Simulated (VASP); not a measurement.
## GeS: single point with r2SCAN

GeS, a slab with vacuum:

```
CELL_PARAMETERS angstrom
3.58971 0.00000 0.00000
0.00000 4.54717 0.00000
0.00000 0.00000 33.88718
ATOMIC_POSITIONS crystal
Ge 0.75000 0.63573 0.22132
Ge 0.25000 0.13573 0.29921
Ge 0.75000 0.86427 0.38115
Ge 0.25000 0.36427 0.45903
Ge 0.75000 0.63573 0.54097
Ge 0.25000 0.13573 0.61885
Ge 0.75000 0.86427 0.70079
Ge 0.25000 0.36427 0.77868
S 0.25000 0.98680 0.23004
S 0.75000 0.48680 0.29049
S 0.25000 0.51320 0.38986
S 0.75000 0.01320 0.45032
S 0.25000 0.98680 0.54968
S 0.75000 0.48680 0.61014
S 0.25000 0.51320 0.70951
S 0.75000 0.01320 0.76996
```

* Program: VASP 6.6.1
* Task: single point
* Functional: r2SCAN
* Potentials or basis: VASP PAW PBE potentials, release 64 (Ge_d, S)
* Cutoff: 450 eV
* k mesh: 8 × 6 × 1
* Occupations: gaussian, width 0.05 eV
* Spin: no spin polarisation

- Largest force: 0.126 eV/Å
- Band gap on the k mesh: 1.49 eV

Forces in eV/Å, atoms in the order of the input:
```
Ge   0.000  0.001  0.126
Ge   0.000 -0.036 -0.062
Ge   0.000  0.012 -0.010
Ge   0.000  0.015 -0.009
Ge   0.000 -0.015  0.009
Ge   0.000 -0.012  0.010
Ge   0.000  0.036  0.062
Ge   0.000 -0.001 -0.126
S    0.000 -0.026  0.046
S    0.000  0.046 -0.107
S    0.000  0.000 -0.002
S    0.000 -0.004  0.003
S    0.000  0.004 -0.003
S    0.000  0.000  0.002
S    0.000 -0.046  0.107
S    0.000  0.026 -0.046
```

Levels at points of the mesh, in eV from the valence-band top:
| k point | band 78 | band 79 | band 80 | band 81 | band 82 | band 83 |
| --- | --- | --- | --- | --- | --- | --- |
| (0.00, 0.00, 0.00) | -0.52 | -0.20 | 0.00 | 1.49 | 1.88 | 2.32 |
| (0.50, 0.00, 0.00) | -1.51 | -1.39 | -1.39 | 1.69 | 1.69 | 1.86 |
| (0.00, 0.50, 0.00) | -0.41 | -0.39 | -0.38 | 2.13 | 2.14 | 2.15 |
| (0.50, 0.50, 0.00) | -1.37 | -1.34 | -1.34 | 3.15 | 3.15 | 3.15 |

It took 86 min on 4 MPI ranks on Oxide Virtual Turin-like Processor (shared host), peak memory 0.94 GiB a rank.

Caveat: the PAW data sets were made with another functional, which shifts forces and pressure a little.
